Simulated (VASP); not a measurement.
## TmH2: single point with PBE

Crystal: TmH2.

```
Tm H
1.0
     3.61170    0.00000    0.00000
    -1.80585    3.12782    0.00000
     0.00000    0.00000    5.50844
Tm H
2 4
Direct
  0.33333 0.66667 0.25000
  0.66667 0.33333 0.75000
  0.33333 0.66667 0.75000
  0.66667 0.33333 0.25000
  0.00000 0.00000 0.00000
  0.00000 0.00000 0.50000
```

The cell was generated, and may not be a known phase.

```
Program                : VASP 6.6.1
Task                   : single point
Functional             : PBE
Potentials or basis    : VASP PAW PBE potentials, release 64 (Tm_3, H), 4f in core
Cutoff                 : 500 eV
k mesh                 : 12 × 12 × 8
Occupations            : gaussian, width 0.1 eV
Spin                   : no spin polarisation
Dipole correction      : no
Further INCAR settings : ALGO = Normal; EDIFF = 1e-06; NBANDS = 20
```

```json
{
 "Pressure": "0.6 GPa",
 "Band gap on the k mesh": "zero (bands 11 and 12 overlap by 2.43 eV)"
}
```

Stress tensor (GPa, compression positive):
```
0.81 0.00 0.00
0.00 0.81 0.00
0.00 0.00 0.25
```

Levels at points of the mesh, in eV from the Fermi level:
```tsv
k point	band 9	band 10	band 11	band 12	band 13	band 14
(0.00, 0.00, 0.00)	-4.53	-1.65	0.39	0.39	1.31	1.31
(0.50, 0.00, 0.00)	-5.75	-5.34	0.27	0.47	0.76	2.62
(0.00, 0.00, 0.50)	-3.15	-3.15	0.40	0.40	0.40	0.40
(0.50, 0.00, 0.50)	-5.48	-5.48	-0.66	-0.66	1.90	1.90
```

Wall time 58 s on 1 thread of AMD EPYC 9R45 96-Core Processor (Zen 5) (shared host), peak memory 0.22 GiB.

Caveat: spin-orbit coupling is left out, which moves the levels of the heavy elements; the 4f electrons are frozen in the core, so they carry no moment and show no levels. Spin polarisation is off, so any magnetic state and its effect on volume and gap are missing.
